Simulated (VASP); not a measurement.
Os:

```
CELL_PARAMETERS angstrom
2.49000 0.00000 0.00000
0.00000 2.49000 0.00000
0.00000 0.00000 2.49000
ATOMIC_POSITIONS crystal
Os 0.00000 0.00000 0.00000
```

This isn't the form of Os at room conditions, which is hcp.

| Item | Value |
| --- | --- |
| Program | VASP 6.6.1 |
| Task | relaxation of cell and atoms |
| Functional | LDA |
| Potentials or basis | VASP PAW LDA potentials, release 64 (Os) |
| Cutoff | 600 eV |
| k mesh | 17 × 17 × 17 |
| Occupations | fermi-dirac, width 0.1 eV |
| Spin | no spin polarisation |

At the start: pressure 11.3 GPa; volume 15.44 Å³/atom.

**Question.** Where does the relaxation end?

**Answer.** Over 4 steps the energy falls by 17.9 meV/atom and the volume is 15.96 Å³/atom (+3.4 %); space group Pm-3m (No. 221, to 0.1 Å) before and after.

Step by step:
| step | energy change (eV) | largest force (eV/Å) | pressure (GPa) | volume (Å³) |
| --- | --- | --- | --- | --- |
| 1 | 0.0000 | 0.0000 | 11.27 | 15.44 |
| 2 | 0.1824 | 0.0000 | -28.18 | 17.99 |
| 3 | -0.0178 | 0.0000 | -0.56 | 15.99 |
| 4 | -0.0179 | 0.0000 | -0.03 | 15.96 |

Final structure:
```
CELL_PARAMETERS angstrom
2.51796 0.00000 0.00000
0.00000 2.51796 0.00000
0.00000 0.00000 2.51796
ATOMIC_POSITIONS crystal
Os 0.00000 0.00000 0.00000
```

Timing: the LDA cell relaxation behind this took 58 s (wall time) on one MPI rank of Intel Xeon 8481C. Command: `mpirun -np 1 vasp_std > vasp.out`. The host was shared with other jobs.
